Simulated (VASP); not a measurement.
# GaN (F-43m) in VASP: single point with PBE

Aim: the single point of GaN with PBE.

Program: VASP 6.6.1. These are calculated values, not measurements. Logs are shortened: lines on timing, memory, paths and dates and some standing lists are left out, and cuts for length are marked.

## 1. The cell of the first run

It takes space group F-43m (No. 216, cubic). The conventional cell has a = 4.507 Å, b = 4.507 Å, c = 4.507 Å, α = 90.00°, β = 90.00°, γ = 90.00°. Ga (site symmetry -43m) has 4 N at 1.95 Å within 2.6 Å. Within 2.6 Å of N (site symmetry -43m) lie 4 Ga at 1.95 Å.

## 2. Single point, PBE

Input file INCAR:

```
SYSTEM = GaN
PREC = Accurate
ENCUT = 600
EDIFF = 1E-6
ISMEAR = 0
SIGMA = 0.01
LREAL = .FALSE.
LASPH = .TRUE.
NELM = 120
ALGO = Normal
ISIF = 2
LWAVE = .FALSE.
LCHARG = .TRUE.
GGA = PE
LELF = .TRUE.
LVHAR = .TRUE.
NBANDS = 16
GGA_COMPAT = .FALSE.
```

Input file KPOINTS:

```
Automatic mesh
0
G
  5 5 5
  0 0 0
```

Input file POSCAR:

```
GaN
1.0
    0.0000000000      2.2535005000      2.2535005000
    2.2535005000      0.0000000000      2.2535005000
    2.2535005000      2.2535005000      0.0000000000
Ga N
1 1
Direct
    0.0000000000      0.0000000000      0.0000000000
    0.2500000000      0.2500000000      0.2500000000
```

Potentials or basis: VASP PAW PBE potentials, release 64 (Ga_d, N).

Started as:

```sh
cat potpaw_PBE.64/Ga_d/POTCAR potpaw_PBE.64/N/POTCAR > POTCAR
mpirun -np 1 vasp_std > vasp.out
```

OUTCAR:

```text
SYSTEM = GaN
   PREC = Accurate
   ENCUT = 600
   EDIFF = 1E-6
   ISMEAR = 0
   LREAL = .FALSE.
   LASPH = .TRUE.
   NELM = 120
   ISIF = 2
   GGA = PE

 ion  position               nearest neighbor table
   1  0.000  0.000  0.000-   2 1.95   2 1.95   2 1.95   2 1.95
   2  0.250  0.250  0.250-   1 1.95   1 1.95   1 1.95   1 1.95

  LATTYP: Found a face centered cubic cell.
 ALAT       =     4.5070010000

  Lattice vectors:

 A1 = (   0.0000000000,   2.2535005000,   2.2535005000)
 A2 = (   2.2535005000,   0.0000000000,   2.2535005000)
 A3 = (   2.2535005000,   2.2535005000,   0.0000000000)

Analysis of symmetry for initial positions (statically):
=====================================================================
 Subroutine PRICEL returns:
 Original cell was already a primitive cell.

 Routine SETGRP: Setting up the symmetry group for a
 face centered cubic supercell.

 Subroutine GETGRP returns: Found 24 space group operations
 (whereof 24 operations were pure point group operations)
 out of a pool of 48 trial point group operations.

The static configuration has the point symmetry T_d .

Analysis of symmetry for dynamics (positions and initial velocities):
=====================================================================
 Subroutine PRICEL returns:
 Original cell was already a primitive cell.

 Routine SETGRP: Setting up the symmetry group for a
 face centered cubic supercell.

 Subroutine GETGRP returns: Found 24 space group operations
 (whereof 24 operations were pure point group operations)
 out of a pool of 48 trial point group operations.

The dynamic configuration has the point symmetry T_d .

 Subroutine INISYM returns: Found 24 space group operations
 (whereof 24 operations are pure point group operations),
 and found     1 'primitive' translations

----------------------------------------------------------------------------------------

                                     Primitive cell

  volume of cell :      22.8877

  direct lattice vectors                    reciprocal lattice vectors
     0.000000000  2.253500500  2.253500500    -0.221877031  0.221877031  0.221877031
     2.253500500  0.000000000  2.253500500     0.221877031 -0.221877031  0.221877031
     2.253500500  2.253500500  0.000000000     0.221877031  0.221877031 -0.221877031

  length of vectors
     3.186930970  3.186930970  3.186930970     0.384302290  0.384302290  0.384302290

  position of ions in fractional coordinates (direct lattice)
     0.000000000  0.000000000  0.000000000
     0.250000000  0.250000000  0.250000000

  ion indices of the primitive-cell ions
   primitive index   ion index
                 1           1
                 2           2

----------------------------------------------------------------------------------------

 KPOINTS: Automatic mesh

Automatic generation of k-mesh.
 Grid dimensions read from file:
 generate k-points for:    5    5    5

 Generating k-lattice:

  Cartesian coordinates                     Fractional coordinates (reciprocal lattice)
    -0.044375406  0.044375406  0.044375406     0.200000000  0.000000000  0.000000000
     0.044375406 -0.044375406  0.044375406     0.000000000  0.200000000  0.000000000
     0.044375406  0.044375406 -0.044375406     0.000000000  0.000000000  0.200000000

  Length of vectors
     0.076860458  0.076860458  0.076860458

  Shift w.r.t. Gamma in fractional coordinates (k-lattice)
     0.000000000  0.000000000  0.000000000

 Subroutine IBZKPT returns following result:
 ===========================================

 Found     10 irreducible k-points:

 Following reciprocal coordinates:
            Coordinates               Weight
  0.000000  0.000000  0.000000      1.000000
  0.200000  0.000000  0.000000      8.000000
  0.400000  0.000000  0.000000      8.000000
  0.200000  0.200000  0.000000      6.000000
  0.400000  0.200000  0.000000     24.000000
 -0.400000  0.200000  0.000000     24.000000
 -0.200000  0.200000  0.000000     12.000000
  0.400000  0.400000  0.000000      6.000000
 -0.400000  0.400000  0.000000     12.000000
 -0.400000  0.400000  0.200000     24.000000
   k-points           NKPTS =     10   k-points in BZ     NKDIM =     10   number of bands    NBANDS=     16
   number of dos      NEDOS =    301   number of ions     NIONS =      2
   total plane-waves  NPLWV =  21952
   dimension x,y,z NGX =    28 NGY =   28 NGZ =   28
   dimension x,y,z NGXF=    56 NGYF=   56 NGZF=   56
   ions per type =               1   1
   NGX,Y,Z   is equivalent  to a cutoff of  14.61, 14.61, 14.61 a.u.
   NGXF,Y,Z  is equivalent  to a cutoff of  29.21, 29.21, 29.21 a.u.
 SYSTEM =  GaN
   PREC   = accura    normal or accurate (medium, high low for compatibility)
   ISTART =      0    job   : 0-new  1-cont  2-samecut
   ICHARG =      2    charge: 1-file 2-atom 10-const
   ISPIN  =      1    spin polarized calculation?
   LNONCOLLINEAR =      F non collinear calculations
   LSORBIT =      F    spin-orbit coupling
   LASPH  =      T    aspherical Exc in radial PAW
   ENCUT  =  600.0 eV  44.10 Ry    6.64 a.u.   6.37  6.37  6.37*2*pi/ulx,y,z
   NELM   =    120;   NELMIN=  2; NELMDL= -5     # of ELM steps
   EDIFF  = 0.1E-05   stopping-criterion for ELM
   LREAL  =      F    real-space projection
   EDIFFG = 0.1E-04   stopping-criterion for IOM
   NSW    =      0    number of steps for IOM
   IBRION =     -1    ionic relax: 0-MD 1-quasi-New 2-CG
   NFREE  =      0    steps in history (QN), initial steepest desc. (CG)
   ISIF   =      2    stress and relaxation
   ISYM   =      2    0-nonsym 1-usesym 2-fastsym
   POTIM  = 0.5000    time-step for ionic-motion
   TEBEG  =    0.0;   TEEND  =   0.0 temperature during run
   PSTRESS=    0.0 pullay stress
   NELECT =      18.0000    total number of electrons
   NUPDOWN=      -1.0000    fix difference up-down
   EMIN   =  10.00;   EMAX   =-10.00  energy-range for DOS
   EFERMI =   0.00;   METHOD = LEGACY
   ISMEAR =     0;   SIGMA  =   0.01  broadening in eV -4-tet -1-fermi 0-gaus
   EFERMI_NEDOS =   21; number of points for ismear=-14 and -15
   IALGO  =     38    algorithm
   IMIX   =      4    mixing-type and parameters
     AMIX     =   0.40;   BMIX     =  1.00
     AMIX_MAG =   1.60;   BMIX_MAG =  1.00
  volume/ion in A,a.u.               =      11.44        77.23
  Fermi-wavevector in a.u.,A,eV,Ry     =   1.511117  2.855597 31.068546  2.283474
  Thomas-Fermi vector in A             =   2.621217
   LORBIT       =      0    0 simple, 1 ext, 2 COOP (PROOUT), +10 PAW based schemes
   GGA     = PE    functional components
   LHFCALC =     F    Hartree Fock is set to
   AEXX    =    0.0000 exact exchange contribution
   IVDW    =     0    specifies the selected vdW correction
   LEPSILON=     F    determine dielectric tensor
   LRPA    =     F    only Hartree local field effects (RPA)
 non-spin polarized calculation
 Gauss-broadening in eV      SIGMA  =   0.01
  energy-cutoff  :      600.00
  volume of cell :       22.89
 maximum number of plane-waves:       785
 NGX is ok and might be reduce to    28
   NGX = 13   NGY = 13   NGZ = 13

 number of electron      18.0000005 magnetization

 Free energy of the ion-electron system (eV)
  ---------------------------------------------------
  ext. energy  EPLUGINS =         0.00000000
  ---------------------------------------------------
  free energy    TOTEN  =       -12.12871628 eV

  energy without entropy =      -12.12871628  energy(sigma->0) =      -12.12871628

 E-fermi :   5.3715     XC(G=0): -11.6636

 val. band max:        5.2960158305   @ k =   0.0000   0.0000   0.0000
 cond. band min:       7.0143277166   @ k =   0.0000   0.0000   0.0000
 fundamental gap:      1.7183118861
 Fermi energy:         5.3714636010

 k-point     1 :       0.0000    0.0000    0.0000
  band No.  band energies     occupation
      1     -10.6423      2.00000
      2      -8.1607      2.00000
      3      -8.1607      2.00000
      4      -8.1607      2.00000
      5      -7.8415      2.00000
      6      -7.8415      2.00000
      7       5.2960      2.00000
      8       5.2960      2.00000
      9       5.2960      2.00000
     10       7.0143      0.00000
     11      15.5847      0.00000
     12      15.5847      0.00000
     13      15.5847      0.00000
     14      22.8905      0.00000
     15      24.1388      0.00000
     16      24.1388      0.00000

 k-point     2 :       0.2000    0.0000    0.0000
  band No.  band energies     occupation
      1     -10.2553      2.00000
      2      -8.1156      2.00000
      3      -8.1156      2.00000
      4      -7.9583      2.00000
      5      -7.8416      2.00000
      6      -7.8416      2.00000
      7       2.3841      2.00000
      8       4.9267      2.00000
      9       4.9267      2.00000
     10       8.9520      0.00000
     11      14.3154      0.00000
     12      16.0127      0.00000
     13      16.0127      0.00000
     14      21.7321      0.00000
     15      22.0708      0.00000
     16      22.0708      0.00000

 k-point     3 :       0.4000    0.0000    0.0000
  band No.  band energies     occupation
      1      -9.7868      2.00000
      2      -8.0755      2.00000
      3      -8.0755      2.00000
      4      -7.8056      2.00000
      5      -7.8056      2.00000
      6      -6.9515      2.00000
      7      -1.0606      2.00000
      8       4.4080      2.00000
      9       4.4080      2.00000
     10       9.8821      0.00000
     11      13.9660      0.00000
     12      15.7638      0.00000
     13      15.7638      0.00000
     14      20.8688      0.00000
     15      23.9482      0.00000
     16      23.9482      0.00000

 k-point     4 :       0.2000    0.2000    0.0000
  band No.  band energies     occupation
      1     -10.1361      2.00000
      2      -8.0645      2.00000
      3      -8.0645      2.00000
      4      -8.0115      2.00000
      5      -7.8166      2.00000
      6      -7.8150      2.00000
      7       2.6371      2.00000
      8       4.2290      2.00000
      9       4.2290      2.00000
     10       9.5404      0.00000
     11      13.2553      0.00000
     12      16.7493      0.00000
     13      16.7493      0.00000
     14      17.7984      0.00000
     15      26.1500      0.00000
     16      26.8489      0.00000

 k-point     5 :       0.4000    0.2000    0.0000
  band No.  band energies     occupation
      1      -9.7443      2.00000
      2      -8.0487      2.00000
      3      -8.0005      2.00000
      4      -7.9239      2.00000
      5      -7.7896      2.00000
      6      -7.0644      2.00000
      7       0.1280      2.00000
      8       3.2096      2.00000
      9       3.6436      2.00000
     10      10.5836      0.00000
     11      12.9231      0.00000
     12      15.3865      0.00000
     13      17.1459      0.00000
     14      19.4826      0.00000
     15      25.5707      0.00000
     16      26.1895      0.00000

 k-point     6 :      -0.4000    0.2000    0.0000
  band No.  band energies     occupation
      1      -9.6541      2.00000
      2      -8.0622      2.00000
      3      -8.0020      2.00000
      4      -7.8525      2.00000
      5      -7.8145      2.00000
      6      -6.3592      2.00000
      7      -1.1371      2.00000
      8       2.3146      2.00000
      9       3.8907      2.00000
     10      11.4893      0.00000
     11      12.6398      0.00000
     12      15.5228      0.00000
     13      16.7142      0.00000
     14      21.4704      0.00000
     15      23.9368      0.00000
     16      25.5663      0.00000

 k-point     7 :      -0.2000    0.2000    0.0000
  band No.  band energies     occupation
      1      -9.8719      2.00000
      2      -8.0712      2.00000
      3      -8.0567      2.00000
      4      -7.8636      2.00000
      5      -7.8536      2.00000
      6      -7.3850      2.00000
      7       0.8334      2.00000
      8       2.9372      2.00000
      9       4.6758      2.00000
     10      10.7652      0.00000
     11      13.6497      0.00000
     12      14.7806      0.00000
     13      16.4818      0.00000
     14      20.7491      0.00000
     15      22.6620      0.00000
     16      25.8460      0.00000

 k-point     8 :       0.4000    0.4000    0.0000
  band No.  band energies     occupation
      1      -9.6102      2.00000
      2      -8.0570      2.00000
      3      -7.8898      2.00000
      4      -7.8898      2.00000
      5      -7.7720      2.00000
      6      -6.6057      2.00000
      7      -0.2192      2.00000
      8       2.8098      2.00000
      9       2.8098      2.00000
     10       9.0019      0.00000
     11      12.0792      0.00000
     12      16.6847      0.00000
     13      18.8209      0.00000
     14      18.8209      0.00000
     15      27.4055      0.00000
     16      28.8409      0.00000

 k-point     9 :      -0.4000    0.4000    0.0000
  band No.  band energies     occupation
      1      -9.5699      2.00000
      2      -8.0480      2.00000
      3      -7.9014      2.00000
      4      -7.8883      2.00000
      5      -7.7909      2.00000
      6      -6.0168      2.00000
      7      -0.6303      2.00000
      8       1.3296      2.00000
      9       2.9400      2.00000
     10       9.8512      0.00000
     11      12.9084      0.00000
     12      16.6349      0.00000
     13      18.4669      0.00000
     14      18.7007      0.00000
     15      26.9474      0.00000
     16      28.0305      0.00000

 k-point    10 :      -0.4000    0.4000    0.2000
  band No.  band energies     occupation
      1      -9.5953      2.00000
      2      -8.0214      2.00000
      3      -7.9878      2.00000
      4      -7.8646      2.00000
      5      -7.8136      2.00000
      6      -6.1803      2.00000
      7      -0.4163      2.00000
      8       1.5680      2.00000
      9       2.6782      2.00000
     10      11.4037      0.00000
     11      13.2034      0.00000
     12      14.9913      0.00000
     13      17.4528      0.00000
     14      20.2021      0.00000
     15      24.7499      0.00000
     16      28.4079      0.00000

------------------------ aborting loop because EDIFF is reached ----------------------------------------

  FORCE on cell =-STRESS in cart. coord.  units (eV):
  Direction    XX          YY          ZZ          XY          YZ          ZX
  --------------------------------------------------------------------------------------
  -------------------------------------------------------------------------------------
  Total        0.6951822      0.6951822      0.6951822      0.0000000      0.0000000      0.0000000
  in kB       48.6638288     48.6638288     48.6638288      0.0000000      0.0000000      0.0000000
  external PRESSURE =      48.6638288 kB  Pullay stress =       0.0000000 kB

 VOLUME and BASIS-vectors are now :
 -----------------------------------------------------------------------------
  energy-cutoff  :      600.00
  volume of cell :       22.89
      direct lattice vectors                 reciprocal lattice vectors
     0.000000000  2.253500500  2.253500500    -0.221877031  0.221877031  0.221877031
     2.253500500  0.000000000  2.253500500     0.221877031 -0.221877031  0.221877031
     2.253500500  2.253500500  0.000000000     0.221877031  0.221877031 -0.221877031

 POSITION                                       TOTAL-FORCE (eV/Angst)
 -----------------------------------------------------------------------------------
      0.00000      0.00000      0.00000        -0.000000     -0.000000     -0.000000
      1.12675      1.12675      1.12675         0.000000      0.000000      0.000000
 -----------------------------------------------------------------------------------
    total drift:                                0.000000      0.000000      0.000000

  FREE ENERGIE OF THE ION-ELECTRON SYSTEM (eV)
  ---------------------------------------------------
  free  energy   TOTEN  =       -12.1287162840 eV

  energy  without entropy=      -12.1287162840  energy(sigma->0) =      -12.12871628
```

It took 8.2 s on 1 thread of Intel Xeon Platinum 8259CL at 2.50GHz (Skylake/Cascade Lake), shared host; peak memory 0.15 GiB.

What came out:

| Quantity | Value |
| --- | --- |
| Free energy | -12.1287 eV |
| Pressure | 4.9 GPa |
| Band gap on the k mesh | 1.72 eV |

Caveat: the k points lie up to 0.48 Å⁻¹ apart.
